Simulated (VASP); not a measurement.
# CoPtO2 (R-3m) in VASP: single point with LDA

Aim: the single point of CoPtO2 with LDA.

All numbers are computed with VASP 6.6.1; they aren't measurements. Logs are shortened: lines on timing, memory, paths and dates and some standing lists are left out, and cuts for length are marked.

### 1 The cell of the first run

The structure is trigonal, space group R-3m (No. 166). Conventional cell: a = 2.784 Å, b = 2.784 Å, c = 17.549 Å, α = 90.00°, β = 90.00°, γ = 120.00°. Co (site symmetry -3m) has 6 O at 1.87 Å within 2.5 Å. Pt (site symmetry -3m) has 2 O at 1.97 Å within 2.6 Å. O (site symmetry 3m) has 3 Co at 1.87 Å and 1 Pt at 1.97 Å and 3 O at 2.49 Å within 2.5 Å.

### 2 Single point, LDA

File INCAR:

```
SYSTEM = CoPtO2
PREC     = Accurate       ! precision mode
ENCUT    = 520            ! plane-wave cutoff, eV
EDIFF    = 1E-6           ! SCF threshold, eV
ISMEAR   = 0              ! smearing method
SIGMA    = 0.1            ! smearing width, eV
LREAL    = .False.        ! projectors in reciprocal space
LASPH    = .True.         ! aspherical terms in the spheres
NELM     = 100            ! most SCF steps
ALGO     = Normal         ! electronic algorithm
ISIF     = 2              ! what is computed and relaxed
LWAVE    = .False.        ! write WAVECAR
LCHARG   = .False.        ! write CHGCAR
GGA      = CA             ! functional
NBANDS   = 24             ! bands
```

File KPOINTS:

```
Automatic mesh
0
Gamma
  18 18 18
  0 0 0
```

File POSCAR:

```
CoPtO2
1.0
    1.3918229185      0.8035693367      5.8498086567
   -1.3918229185      0.8035693367      5.8498086567
    0.0000000000     -1.6071386734      5.8498086567
Co Pt O
1 1 2
Direct
    0.5000000000      0.5000000000      0.5000000000
    0.0000000000      0.0000000000      0.0000000000
    0.8876998885      0.8876998885      0.8876998885
    0.1123001115      0.1123001115      0.1123001115
```

Potentials or basis: VASP PAW LDA potentials, release 64 (Co, Pt, O).

Run with:

```bash
cat potpaw_LDA.64/Co/POTCAR potpaw_LDA.64/Pt/POTCAR potpaw_LDA.64/O/POTCAR > POTCAR
mpirun -np 1 vasp_std > vasp.out
```

OUTCAR:

```text
SYSTEM = CoPtO2
   PREC = Accurate
   ENCUT = 520
   EDIFF = 1E-6
   ISMEAR = 0
   LREAL = .False.
   LASPH = .True.
   NELM = 100
   ISIF = 2
   GGA = CA

 ion  position               nearest neighbor table
   1  0.500  0.500  0.500-   4 1.87   4 1.87   3 1.87   3 1.87   4 1.87   3 1.87
   2  0.000  0.000  0.000-   3 1.97   4 1.97
   3  0.888  0.888  0.888-   1 1.87   1 1.87   1 1.87   2 1.97
   4  0.112  0.112  0.112-   1 1.87   1 1.87   1 1.87   2 1.97

  LATTYP: Found a trigonal (rhomboedric) cell.
 ALAT       =     6.0665604782
 COS(alpha) =     0.8947279937

  Lattice vectors:

 A1 = (   1.3918229185,   0.8035693367,   5.8498086567)
 A2 = (  -1.3918229185,   0.8035693367,   5.8498086567)
 A3 = (   0.0000000000,  -1.6071386734,   5.8498086567)

Analysis of symmetry for initial positions (statically):
=====================================================================
 Subroutine PRICEL returns:
 Original cell was already a primitive cell.

 Routine SETGRP: Setting up the symmetry group for a
 trigonal (rhombohedral) supercell.

 Subroutine GETGRP returns: Found 12 space group operations
 (whereof 12 operations were pure point group operations)
 out of a pool of 12 trial point group operations.

The static configuration has the point symmetry D_3d.

Analysis of symmetry for dynamics (positions and initial velocities):
=====================================================================
 Subroutine PRICEL returns:
 Original cell was already a primitive cell.

 Routine SETGRP: Setting up the symmetry group for a
 trigonal (rhombohedral) supercell.

 Subroutine GETGRP returns: Found 12 space group operations
 (whereof 12 operations were pure point group operations)
 out of a pool of 12 trial point group operations.

The dynamic configuration has the point symmetry D_3d.

 Subroutine INISYM returns: Found 12 space group operations
 (whereof 12 operations are pure point group operations),
 and found     1 'primitive' translations

----------------------------------------------------------------------------------------

                                     Primitive cell

  volume of cell :      39.2555

  direct lattice vectors                    reciprocal lattice vectors
     1.391822918  0.803569337  5.849808657     0.359241103  0.207407947  0.056981921
    -1.391822918  0.803569337  5.849808657    -0.359241103  0.207407947  0.056981921
     0.000000000 -1.607138673  5.849808657     0.000000000 -0.414815895  0.056981921

  length of vectors
     6.066560478  6.066560478  6.066560478     0.418711316  0.418711316  0.418711316

  position of ions in fractional coordinates (direct lattice)
     0.500000000  0.500000000  0.500000000
     0.000000000  0.000000000  0.000000000
     0.887699889  0.887699889  0.887699889
     0.112300111  0.112300111  0.112300111

  ion indices of the primitive-cell ions
   primitive index   ion index
                 1           1
                 2           2
                 3           3
                 4           4

----------------------------------------------------------------------------------------

 KPOINTS: Automatic mesh

Automatic generation of k-mesh.
 Grid dimensions read from file:
 generate k-points for:   18   18   18

 Generating k-lattice:

  Cartesian coordinates                     Fractional coordinates (reciprocal lattice)
     0.019957839  0.011522664  0.003165662     0.055555556  0.000000000 -0.000000000
    -0.019957839  0.011522664  0.003165662     0.000000000  0.055555556 -0.000000000
     0.000000000 -0.023045327  0.003165662    -0.000000000 -0.000000000  0.055555556

  Length of vectors
     0.023261740  0.023261740  0.023261740

  Shift w.r.t. Gamma in fractional coordinates (k-lattice)
     0.000000000  0.000000000  0.000000000

 Subroutine IBZKPT returns following result:
 ===========================================

 Found    580 irreducible k-points:

 Following reciprocal coordinates:
            Coordinates               Weight
  0.000000  0.000000  0.000000      1.000000
  0.055556  0.000000  0.000000      6.000000
  0.111111  0.000000  0.000000      6.000000
  0.166667  0.000000  0.000000      6.000000
  0.222222  0.000000  0.000000      6.000000
  0.277778  0.000000  0.000000      6.000000
[... 16 lines left out ...]
 -0.277778  0.055556 -0.000000     12.000000
 -0.222222  0.055556  0.000000     12.000000
 [... further k-points ...]
   k-points           NKPTS =    580   k-points in BZ     NKDIM =    580   number of bands    NBANDS=     24
   number of dos      NEDOS =    301   number of ions     NIONS =      4
   total plane-waves  NPLWV = 110592
   dimension x,y,z NGX =    48 NGY =   48 NGZ =   48
   dimension x,y,z NGXF=    96 NGYF=   96 NGZF=   96
   ions per type =               1   1   2
   NGX,Y,Z   is equivalent  to a cutoff of  13.15, 13.15, 13.15 a.u.
   NGXF,Y,Z  is equivalent  to a cutoff of  26.31, 26.31, 26.31 a.u.
 SYSTEM =  CoPtO2
   PREC   = accura    normal or accurate (medium, high low for compatibility)
   ISTART =      0    job   : 0-new  1-cont  2-samecut
   ICHARG =      2    charge: 1-file 2-atom 10-const
   ISPIN  =      1    spin polarized calculation?
   LNONCOLLINEAR =      F non collinear calculations
   LSORBIT =      F    spin-orbit coupling
   LASPH  =      T    aspherical Exc in radial PAW
   ENCUT  =  520.0 eV  38.22 Ry    6.18 a.u.  11.28 11.28 11.28*2*pi/ulx,y,z
   NELM   =    100;   NELMIN=  2; NELMDL= -5     # of ELM steps
   EDIFF  = 0.1E-05   stopping-criterion for ELM
   LREAL  =      F    real-space projection
   EDIFFG = 0.1E-04   stopping-criterion for IOM
   NSW    =      0    number of steps for IOM
   IBRION =     -1    ionic relax: 0-MD 1-quasi-New 2-CG
   NFREE  =      0    steps in history (QN), initial steepest desc. (CG)
   ISIF   =      2    stress and relaxation
   ISYM   =      2    0-nonsym 1-usesym 2-fastsym
   POTIM  = 0.5000    time-step for ionic-motion
   TEBEG  =    0.0;   TEEND  =   0.0 temperature during run
   PSTRESS=    0.0 pullay stress
   NELECT =      31.0000    total number of electrons
   NUPDOWN=      -1.0000    fix difference up-down
   EMIN   =  10.00;   EMAX   =-10.00  energy-range for DOS
   EFERMI =   0.00;   METHOD = LEGACY
   ISMEAR =     0;   SIGMA  =   0.10  broadening in eV -4-tet -1-fermi 0-gaus
   EFERMI_NEDOS =   21; number of points for ismear=-14 and -15
   IALGO  =     38    algorithm
   IMIX   =      4    mixing-type and parameters
     AMIX     =   0.40;   BMIX     =  1.00
     AMIX_MAG =   1.60;   BMIX_MAG =  1.00
  volume/ion in A,a.u.               =       9.81        66.23
  Fermi-wavevector in a.u.,A,eV,Ry     =   1.513196  2.859527 31.154123  2.289763
  Thomas-Fermi vector in A             =   2.623020
   LORBIT       =      0    0 simple, 1 ext, 2 COOP (PROOUT), +10 PAW based schemes
   GGA     = CA    functional components
   LHFCALC =     F    Hartree Fock is set to
   AEXX    =    0.0000 exact exchange contribution
   IVDW    =     0    specifies the selected vdW correction
   LEPSILON=     F    determine dielectric tensor
   LRPA    =     F    only Hartree local field effects (RPA)
 non-spin polarized calculation
 Gauss-broadening in eV      SIGMA  =   0.10
  energy-cutoff  :      520.00
  volume of cell :       39.26
 maximum number of plane-waves:      1074
 NGX is ok and might be reduce to    48
   NGX = 23   NGY = 23   NGZ = 23

 number of electron      31.0000006 magnetization

 Free energy of the ion-electron system (eV)
  ---------------------------------------------------
  ext. energy  EPLUGINS =         0.00000000
  ---------------------------------------------------
  free energy    TOTEN  =       -30.89873263 eV

  energy without entropy =      -30.89579735  energy(sigma->0) =      -30.89726499

 E-fermi :   9.2387     XC(G=0): -13.3662

 val. band max:        9.1959563183   @ k =  -0.3333  -0.3333   0.1111
 cond. band min:       9.3362203351   @ k =  -0.2778   0.2222   0.2222
 fundamental gap:      0.1402640168
 Fermi energy:         9.2386960826

 k-point     1 :       0.0000    0.0000    0.0000
  band No.  band energies     occupation
      1     -12.6064      2.00000
      2     -10.4591      2.00000
      3      -0.9910      2.00000
      4       1.7555      2.00000
      5       2.2675      2.00000
      6       2.2675      2.00000
[... 16 lines left out ...]
     23      24.8388      0.00000
     24      26.6521      0.00000

 k-point     2 :       0.0556    0.0000    0.0000
  band No.  band energies     occupation
      1     -12.5661      2.00000
      2     -10.4556      2.00000
      3      -0.9417      2.00000
      4       1.8495      2.00000
      5       2.1469      2.00000
      6       2.2862      2.00000
[... 16 lines left out ...]
     23      24.9417      0.00000
     24      26.2110      0.00000

 k-point     3 :       0.1111    0.0000    0.0000
  band No.  band energies     occupation
      1     -12.4480      2.00000
      2     -10.4462      2.00000
      3      -0.8002      2.00000
      4       1.8631      2.00000
      5       2.1162      2.00000
      6       2.3401      2.00000
[... 16 lines left out ...]
     23      25.0747      0.00000
     24      25.2813      0.00000

 k-point     4 :       0.1667    0.0000    0.0000
  band No.  band energies     occupation
      1     -12.2604      2.00000
      2     -10.4337      2.00000
      3      -0.5842      2.00000
      4       1.5390      2.00000
      5       2.4227      2.00000
      6       2.4764      2.00000
[... 16 lines left out ...]
     23      24.2399      0.00000
     24      24.7800      0.00000

 k-point     5 :       0.2222    0.0000    0.0000
  band No.  band energies     occupation
      1     -12.0175      2.00000
      2     -10.4225      2.00000
      3      -0.3199      2.00000
      4       1.2421      2.00000
      5       2.5244      2.00000
      6       2.6879      2.00000
[... 451 lines left out ...]
 k-point    22 :      -0.3333    0.0556   -0.0000
  band No.  band energies     occupation
      1     -11.3105      2.00000
      2     -10.4200      2.00000
      3       0.2648      2.00000
      4       0.7145      2.00000
      5       1.9239      2.00000
      6       2.7484      2.00000
[... 16 lines left out ...]
     23      22.4536      0.00000
     24      23.9728      0.00000

 k-point    23 :      -0.2778    0.0556   -0.0000
  band No.  band energies     occupation
      1     -11.5873      2.00000
      2     -10.4021      2.00000
      3       0.0624      2.00000
      4       0.8992      2.00000
      5       2.2058      2.00000
      6       2.6858      2.00000
[... 16 lines left out ...]
     23      22.5454      0.00000
     24      24.2985      0.00000

 k-point    24 :      -0.2222    0.0556    0.0000
  band No.  band energies     occupation
      1     -11.8681      2.00000
      2     -10.4027      2.00000
      3      -0.1952      2.00000
      4       1.1093      2.00000
      5       2.4594      2.00000
      6       2.7137      2.00000
[... 16 lines left out ...]
     23      22.9796      0.00000
     24      23.6596      0.00000

 [... further k-points ...]
[... 5 lines left out ...]
  --------------------------------------------------------------------------------------
  -------------------------------------------------------------------------------------
  Total        0.1650380      0.1650380      0.3740711      0.0000000      0.0000000      0.0000000
  in kB        6.7358789      6.7358789     15.2673772      0.0000000      0.0000000      0.0000000
  external PRESSURE =       9.5797117 kB  Pullay stress =       0.0000000 kB

 VOLUME and BASIS-vectors are now :
 -----------------------------------------------------------------------------
  energy-cutoff  :      520.00
  volume of cell :       39.26
      direct lattice vectors                 reciprocal lattice vectors
     1.391822918  0.803569337  5.849808657     0.359241103  0.207407947  0.056981921
    -1.391822918  0.803569337  5.849808657    -0.359241103  0.207407947  0.056981921
     0.000000000 -1.607138673  5.849808657     0.000000000 -0.414815895  0.056981921

 POSITION                                       TOTAL-FORCE (eV/Angst)
 -----------------------------------------------------------------------------------
      0.00000      0.00000      8.77471         0.000000     -0.000000      0.000000
      0.00000      0.00000      0.00000         0.000000      0.000000      0.000000
      0.00000      0.00000     15.57862         0.000000      0.000000     -0.002867
      0.00000      0.00000      1.97080         0.000000     -0.000000      0.002867
 -----------------------------------------------------------------------------------
    total drift:                               -0.000000     -0.000000      0.000000

  FREE ENERGIE OF THE ION-ELECTRON SYSTEM (eV)
  ---------------------------------------------------
  free  energy   TOTEN  =       -30.8987326339 eV

  energy  without entropy=      -30.8957973462  energy(sigma->0) =      -30.89726499
```

Wall time 45 min (1 thread of Intel Xeon Platinum 8259CL at 2.50GHz (Skylake/Cascade Lake), shared host); peak memory 0.71 GiB.

What came out:

```
Free energy            : -30.8987 eV
Pressure               : 1.0 GPa
Band gap on the k mesh : zero (an odd number of electrons rules out a gap without spin polarisation)
```

Forces in eV/Å, atoms in the order of the input:
```
Co   0.000  0.000  0.000
Pt   0.000  0.000  0.000
O    0.000  0.000 -0.003
O    0.000  0.000  0.003
```

Stress tensor (GPa, compression positive):
```
0.67 0.00 0.00
0.00 0.67 0.00
0.00 0.00 1.53
```

Caveat: spin-orbit coupling is left out, which moves the levels of the heavy elements; an odd number of electrons without spin polarisation forces a metal; a magnetic or distorted state may lie lower; the run has no spin polarisation; semilocal functionals often make such compounds metallic where correlation or magnetic order opens a gap, which also shifts bond lengths. With open d or f shells a metallic result of LDA can be an artefact of self-interaction; +U or a hybrid may open a gap.

The gap in the log of VASP goes by the Fermi energy; the results here count the filled bands.